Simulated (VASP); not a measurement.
# NaScTe2 (P1) in VASP: single point with PBEsol

Aim: the single point of NaScTe2 with PBEsol.

Everything below comes from runs of VASP 6.6.1. Logs are shortened: lines on timing, memory, paths and dates and some standing lists are left out, and cuts for length are marked.

### Step 1. The cell of the first run

The typed cell holds 4 atoms: a = 4.140 Å, b = 4.125 Å, c = 7.825 Å, α = 74.48°, β = 105.33°, γ = 119.86°.

### Step 2. Single point, PBEsol

The input, POSCAR:

```
NaScTe2
1.0
    4.1400432500      0.0093983500     -0.0012052300
   -2.0618826000      3.5726427200      0.0089094500
   -2.0694535700      1.2048133000      7.4495581900
Na Sc Te
1 1 2
Direct
    0.0492740000      0.8858680000      0.9737310000
    0.5405010000      0.5516370000      0.4765860000
    0.2601410000      0.6851300000      0.7283620000
    0.6993350000      0.2751280000      0.2849740000
```

The input, INCAR.step1:

```
SYSTEM = NaScTe2
PREC     = Accurate       ! precision mode
ENCUT    = 400            ! plane-wave cutoff, eV
EDIFF    = 1E-6           ! SCF threshold, eV
ISMEAR   = 0              ! smearing method
SIGMA    = 0.0105         ! smearing width, eV
LREAL    = .False.        ! projectors in reciprocal space
LASPH    = .True.         ! aspherical terms in the spheres
NELM     = 120            ! most SCF steps
ALGO     = Normal         ! electronic algorithm
ISIF     = 2              ! what is computed and relaxed
LWAVE    = .False.        ! write WAVECAR
LCHARG   = .True.         ! write CHGCAR
LMAXMIX  = 4              ! l up to which the mixer works
GGA      = PS             ! functional
NBANDS   = 23             ! bands
GGA_COMPAT= .False.      
NEDOS    = 2001           ! points of the DOS
LORBIT   = 11             ! projections on sites
```

The input, KPOINTS.step1:

```
Automatic mesh
0
Gamma
  5 5 3
  0 0 0
```

The input, INCAR.step2:

```
SYSTEM = NaScTe2
PREC     = Accurate       ! precision mode
ENCUT    = 400            ! plane-wave cutoff, eV
EDIFF    = 1E-6           ! SCF threshold, eV
ISMEAR   = -5             ! smearing method
SIGMA    = 0.0105         ! smearing width, eV
LREAL    = .False.        ! projectors in reciprocal space
LASPH    = .True.         ! aspherical terms in the spheres
NELM     = 120            ! most SCF steps
ALGO     = Normal         ! electronic algorithm
ISIF     = 2              ! what is computed and relaxed
LWAVE    = .False.        ! write WAVECAR
LCHARG   = .False.        ! write CHGCAR
LMAXMIX  = 4              ! l up to which the mixer works
GGA      = PS             ! functional
LORBIT   = 10             ! projections on sites
NBANDS   = 23             ! bands
NEDOS    = 1001           ! points of the DOS
ICHARG   = 11             ! starting density
GGA_COMPAT= .False.
```

The input, KPOINTS.step2:

```
Automatic mesh
0
Gamma
  8 8 5
  0 0 0
```

Potentials or basis: VASP PAW PBE potentials, release 64 (Na_pv, Sc_sv, Te).

Run with:

```sh
$ cat potpaw_PBE.64/Na_pv/POTCAR potpaw_PBE.64/Sc_sv/POTCAR potpaw_PBE.64/Te/POTCAR > POTCAR
$ cp INCAR.step1 INCAR
$ cp KPOINTS.step1 KPOINTS
$ mpirun -np 1 vasp_std > vasp.out
$ cp INCAR.step2 INCAR
$ cp KPOINTS.step2 KPOINTS
$ mpirun -np 1 vasp_std > vasp.out
```

OUTCAR:

```text
SYSTEM = NaScTe2
   PREC = Accurate
   ENCUT = 400
   EDIFF = 1E-6
   ISMEAR = -5
   LREAL = .False.
   LASPH = .True.
   NELM = 120
   ISIF = 2
   GGA = PS
   LORBIT = 10
   ICHARG = 11

 ion  position               nearest neighbor table
   1  0.049  0.886  0.974-   3 2.76   4 3.05   3 3.14   3 3.15   4 3.17
   2  0.541  0.552  0.477-   4 2.48   4 2.79   3 2.82   3 2.98   4 3.14   3 3.36
   3  0.260  0.685  0.728-   1 2.76   2 2.82   2 2.98   1 3.14   1 3.15   2 3.36
   4  0.699  0.275  0.285-   2 2.48   2 2.79   1 3.05   2 3.14   1 3.17

  LATTYP: Found a triclinic cell.
 ALAT       =     4.1412352347
 B/A-ratio  =     0.9997147852
 C/A-ratio  =     1.8855060819
 COS(alpha) =     0.0019354023
 COS(beta)  =     0.2610107464
 COS(gamma) =     0.5037831586

  Lattice vectors:

 A1 = (   2.0781606500,   3.5820410700,   0.0077042200)
 A2 = (   4.1400432500,   0.0093983500,  -0.0012052300)
 A3 = (   0.0075709700,   2.3678294200,  -7.4406487400)

Analysis of symmetry for initial positions (statically):
=====================================================================
 Subroutine PRICEL returns:
 Original cell was already a primitive cell.

 Routine SETGRP: Setting up the symmetry group for a
 triclinic supercell.

 Subroutine GETGRP returns: Found  1 space group operations
 (whereof  1 operations were pure point group operations)
 out of a pool of  2 trial point group operations.

The static configuration has the point symmetry C_1 .

Analysis of symmetry for dynamics (positions and initial velocities):
=====================================================================
 Subroutine PRICEL returns:
 Original cell was already a primitive cell.

 Routine SETGRP: Setting up the symmetry group for a
 triclinic supercell.

 Subroutine GETGRP returns: Found  1 space group operations
 (whereof  1 operations were pure point group operations)
 out of a pool of  2 trial point group operations.

The dynamic configuration has the point symmetry C_1 .

 Subroutine INISYM returns: Found  1 space group operations
 (whereof  1 operations are pure point group operations),
 and found     1 'primitive' translations

----------------------------------------------------------------------------------------

                                     Primitive cell

  volume of cell :     110.2795

  direct lattice vectors                    reciprocal lattice vectors
     4.140043250  0.009398350 -0.001205230     0.241240520  0.139116350  0.044516308
    -2.061882600  3.572642720  0.008909450    -0.000648041  0.279644074 -0.045406718
    -2.069453570  1.204813300  7.449558190     0.000039804 -0.000311939  0.134297656

  length of vectors
     4.140054093  4.124950332  7.824968396     0.282014271  0.283307250  0.134298024

  position of ions in fractional coordinates (direct lattice)
     0.049274000  0.885868000  0.973731000
     0.540501000  0.551637000  0.476586000
     0.260141000  0.685130000  0.728362000
     0.699335000  0.275128000  0.284974000

  ion indices of the primitive-cell ions
   primitive index   ion index
                 1           1
                 2           2
                 3           3
                 4           4

----------------------------------------------------------------------------------------

 KPOINTS: Automatic mesh

Automatic generation of k-mesh.
 Grid dimensions read from file:
 generate k-points for:    8    8    5

 Generating k-lattice:

  Cartesian coordinates                     Fractional coordinates (reciprocal lattice)
     0.030155065  0.017389544  0.005564539     0.125000000 -0.000000000  0.000000000
    -0.000081005  0.034955509 -0.005675840    -0.000000000  0.125000000 -0.000000000
     0.000007961 -0.000062388  0.026859531     0.000000000  0.000000000  0.200000000

  Length of vectors
     0.035251784  0.035413406  0.026859605

  Shift w.r.t. Gamma in fractional coordinates (k-lattice)
     0.000000000  0.000000000  0.000000000

 TETIRR: Found    960 inequivalent tetrahedra from     1920

 Subroutine IBZKPT returns following result:
 ===========================================

 Found    162 irreducible k-points:

 Following reciprocal coordinates:
            Coordinates               Weight
  0.000000  0.000000  0.000000      1.000000
  0.125000  0.000000 -0.000000      2.000000
  0.250000  0.000000 -0.000000      2.000000
  0.375000  0.000000  0.000000      2.000000
  0.500000  0.000000 -0.000000      1.000000
 -0.000000  0.125000 -0.000000      2.000000
[... 16 lines left out ...]
  0.125000  0.375000 -0.000000      2.000000
  0.250000  0.375000 -0.000000      2.000000
 [... further k-points ...]
   k-points           NKPTS =    162   k-points in BZ     NKDIM =    162   number of bands    NBANDS=     23
   number of dos      NEDOS =   1001   number of ions     NIONS =      4
   total plane-waves  NPLWV =  42336
   dimension x,y,z NGX =    28 NGY =   28 NGZ =   54
   dimension x,y,z NGXF=    56 NGYF=   56 NGZF=  108
   ions per type =               1   1   2
   NGX,Y,Z   is equivalent  to a cutoff of  11.24, 11.28, 11.47 a.u.
   NGXF,Y,Z  is equivalent  to a cutoff of  22.49, 22.57, 22.95 a.u.
 SYSTEM =  NaScTe2
   PREC   = accura    normal or accurate (medium, high low for compatibility)
   ISTART =      0    job   : 0-new  1-cont  2-samecut
   ICHARG =     11    charge: 1-file 2-atom 10-const
   ISPIN  =      1    spin polarized calculation?
   LNONCOLLINEAR =      F non collinear calculations
   LSORBIT =      F    spin-orbit coupling
   LASPH  =      T    aspherical Exc in radial PAW
   ENCUT  =  400.0 eV  29.40 Ry    5.42 a.u.   6.75  6.73 12.76*2*pi/ulx,y,z
   NELM   =    120;   NELMIN=  2; NELMDL=  0     # of ELM steps
   EDIFF  = 0.1E-05   stopping-criterion for ELM
   LREAL  =      F    real-space projection
   EDIFFG = 0.1E-04   stopping-criterion for IOM
   NSW    =      0    number of steps for IOM
   IBRION =     -1    ionic relax: 0-MD 1-quasi-New 2-CG
   NFREE  =      0    steps in history (QN), initial steepest desc. (CG)
   ISIF   =      2    stress and relaxation
   ISYM   =      2    0-nonsym 1-usesym 2-fastsym
   POTIM  = 0.5000    time-step for ionic-motion
   TEBEG  =    0.0;   TEEND  =   0.0 temperature during run
   PSTRESS=    0.0 pullay stress
   NELECT =      30.0000    total number of electrons
   NUPDOWN=      -1.0000    fix difference up-down
   EMIN   =  10.00;   EMAX   =-10.00  energy-range for DOS
   EFERMI =   0.00;   METHOD = LEGACY
   ISMEAR =    -5;   SIGMA  =   0.01  broadening in eV -4-tet -1-fermi 0-gaus
   EFERMI_NEDOS =   21; number of points for ismear=-14 and -15
   IALGO  =     38    algorithm
   IMIX   =      4    mixing-type and parameters
     AMIX     =   0.40;   BMIX     =  1.00
     AMIX_MAG =   1.60;   BMIX_MAG =  1.00
  volume/ion in A,a.u.               =      27.57       186.05
  Fermi-wavevector in a.u.,A,eV,Ry     =   1.060760  2.004545 15.309428  1.125211
  Thomas-Fermi vector in A             =   2.196152
   LORBIT       =     10    0 simple, 1 ext, 2 COOP (PROOUT), +10 PAW based schemes
   GGA     = PS    functional components
   LHFCALC =     F    Hartree Fock is set to
   AEXX    =    0.0000 exact exchange contribution
   IVDW    =     0    specifies the selected vdW correction
   LEPSILON=     F    determine dielectric tensor
   LRPA    =     F    only Hartree local field effects (RPA)
 non-spin polarized calculation
 Fermi weights with tetrahedron method with Bloechl corrections
  energy-cutoff  :      400.00
  volume of cell :      110.28
 maximum number of plane-waves:      2014

 number of electron      30.0000008 magnetization

 Free energy of the ion-electron system (eV)
  ---------------------------------------------------
  ext. energy  EPLUGINS =         0.00000000
  ---------------------------------------------------
  free energy    TOTEN  =       -18.77984152 eV

  energy without entropy =      -18.77984152  energy(sigma->0) =      -18.77984152

 E-fermi :   4.6915     XC(G=0):  -9.1535

 val. band max:        4.6865433046   @ k =   0.0000   0.0000   0.0000
 cond. band min:       5.0568251793   @ k =   0.5000   0.5000  -0.0000
 fundamental gap:      0.3702818747
 Fermi energy:         4.6914873687

 k-point     1 :       0.0000    0.0000    0.0000
  band No.  band energies     occupation
      1     -45.1854      2.00000
      2     -23.9415      2.00000
      3     -23.9331      2.00000
      4     -23.9128      2.00000
      5     -19.2746      2.00000
      6     -19.2520      2.00000
[... 15 lines left out ...]
     22       8.8426      0.00000
     23      10.8736      0.00000

 k-point     2 :       0.1250    0.0000   -0.0000
  band No.  band energies     occupation
      1     -45.1851      2.00000
      2     -23.9424      2.00000
      3     -23.9364      2.00000
      4     -23.9135      2.00000
      5     -19.2748      2.00000
      6     -19.2532      2.00000
[... 15 lines left out ...]
     22       9.4899      0.00000
     23      10.5833      0.00000

 k-point     3 :       0.2500    0.0000   -0.0000
  band No.  band energies     occupation
      1     -45.1844      2.00000
      2     -23.9467      2.00000
      3     -23.9443      2.00000
      4     -23.9132      2.00000
      5     -19.2754      2.00000
      6     -19.2565      2.00000
[... 15 lines left out ...]
     22       9.4442      0.00000
     23      10.4368      0.00000
[... 495 lines left out ...]
 k-point    23 :       0.1250    0.3750   -0.0000
  band No.  band energies     occupation
      1     -45.1830      2.00000
      2     -23.9773      2.00000
      3     -23.9402      2.00000
      4     -23.9094      2.00000
      5     -19.2771      2.00000
      6     -19.2605      2.00000
[... 15 lines left out ...]
     22       9.3582      0.00000
     23       9.9134      0.00000

 k-point    24 :       0.2500    0.3750   -0.0000
  band No.  band energies     occupation
      1     -45.1827      2.00000
      2     -23.9763      2.00000
      3     -23.9462      2.00000
      4     -23.9090      2.00000
      5     -19.2782      2.00000
      6     -19.2600      2.00000
[... 15 lines left out ...]
     22       9.6954      0.00000
     23      10.2137      0.00000

 [... further k-points ...]
[... 5 lines left out ...]
  --------------------------------------------------------------------------------------
  -------------------------------------------------------------------------------------
  Total        3.4259177      2.9181508      3.6973923     -2.9508621      2.7974320     -5.2405603
  in kB       49.7728893     42.3958802     53.7169643    -42.8711210     40.6420378    -76.1366312
  external PRESSURE =      48.6285779 kB  Pullay stress =       0.0000000 kB

 VOLUME and BASIS-vectors are now :
 -----------------------------------------------------------------------------
  energy-cutoff  :      400.00
  volume of cell :      110.28
      direct lattice vectors                 reciprocal lattice vectors
     4.140043250  0.009398350 -0.001205230     0.241240520  0.139116350  0.044516308
    -2.061882600  3.572642720  0.008909450    -0.000648041  0.279644074 -0.045406718
    -2.069453570  1.204813300  7.449558190     0.000039804 -0.000311939  0.134297656

 POSITION                                       TOTAL-FORCE (eV/Angst)
 -----------------------------------------------------------------------------------
     -3.63765      4.33852      7.26170        -0.464908      0.347500      0.323880
      0.11401      2.55008      3.55462        -1.735015      0.769979      2.530387
     -1.84297      3.32771      5.43177        -0.134913      0.155332     -0.796618
      1.73826      1.33285      2.12454         2.334837     -1.272811     -2.057649
 -----------------------------------------------------------------------------------
    total drift:                               -0.000515      0.001066     -0.001223

  FREE ENERGIE OF THE ION-ELECTRON SYSTEM (eV)
  ---------------------------------------------------
  free  energy   TOTEN  =       -18.7798415206 eV

  energy  without entropy=      -18.7798415206  energy(sigma->0) =      -18.77984152

 total charge

# of ion       s       p       d       tot
------------------------------------------
    1        0.066   5.991   0.000   6.057
    2        2.206   6.158   1.093   9.457
    3        1.353   2.120   0.013   3.486
    4        1.358   2.196   0.020   3.574
--------------------------------------------------
tot          4.983  16.466   1.125  22.574
```

Wall time 5 min (1 thread of Intel Xeon (Emerald Rapids), shared host); peak memory 0.39 GiB.

Results:

| Item | Value |
| --- | --- |
| Valence electrons inside the program's atomic spheres | Na 6.06; Sc 9.46; Te 3.49, 3.57 |

Caveat: the PAW data sets were made with another functional, which shifts forces and pressure a little; spin-orbit coupling is left out, which moves the levels of the heavy elements.
